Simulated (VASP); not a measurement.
Set up this calculation in VASP 6.6.1, as the native input.

* Task: single point
* Functional: PBE
* Potentials or basis: VASP PAW PBE potentials, release 64 (Nd, Be, F)
* Cutoff: 600 eV
* k mesh: 6 × 6 × 4
* Occupations: gaussian, width 0.1 eV
* Spin: no spin polarisation
* Dipole correction: no
* Further INCAR settings: ALGO = Normal; EDIFF = 1e-06; NBANDS = 23

The structure of NdBeF2 lies in POSCAR:

```
NdBeF2
1.0
    4.3247395400      0.0000000000      0.0000000000
   -2.1623697700      3.7453343100      0.0000000000
    0.0000000000      0.0000000000      4.1242898700
Nd Be F
1 1 2
Direct
    0.3333333300      0.6666666700      0.0000000000
    0.6666666700      0.3333333300      0.0000000000
    0.6666666700      0.3333333300      0.3138613000
    0.6666666700      0.3333333300      0.6861387000
```

The cell was generated, and may not be a known phase.

These files were run (other wordings do the same):

INCAR

```
SYSTEM = NdBeF2
PREC = Accurate ; ENCUT = 600
EDIFF = 1E-6 ; ISMEAR = 0
SIGMA = 0.1 ; LREAL = .False.
LASPH = .True. ; NELM = 200
ALGO = Normal ; ISIF = 2
LWAVE = .False. ; LCHARG = .True.
GGA = PE ; LELF = .True.
LVHAR = .True. ; NBANDS = 23
GGA_COMPAT = .False. ; LMAXMIX = 6
```

KPOINTS

```
regular mesh
0
Gamma
  6 6 4
  0 0 0
```

Potentials or basis: VASP PAW PBE potentials, release 64 (Nd, Be, F).

Command:

```console
$ cat potpaw_PBE.64/Nd/POTCAR potpaw_PBE.64/Be/POTCAR potpaw_PBE.64/F/POTCAR > POTCAR
$ mpirun -np 1 vasp_std > vasp.out
```

It gave:

```
Pressure               : 40.5 GPa
Largest force          : 10.825 eV/Å
Band gap on the k mesh : zero (bands 15 and 16 overlap by 0.26 eV)
```

Caveat: the k points lie up to 0.38 Å⁻¹ apart; spin-orbit coupling is left out, which moves the levels of the heavy elements; the run has no spin polarisation; semilocal functionals describe open f shells poorly, which spoils levels, moments and volumes; forces of over 1 eV/Å act on the atoms, so gaps and moduli don't describe the material at rest.

Run time: 45 s on 1 thread of Intel(R) Xeon(R) 6975P-C (Granite Rapids), with other jobs on the host, peak memory 0.23 GiB.
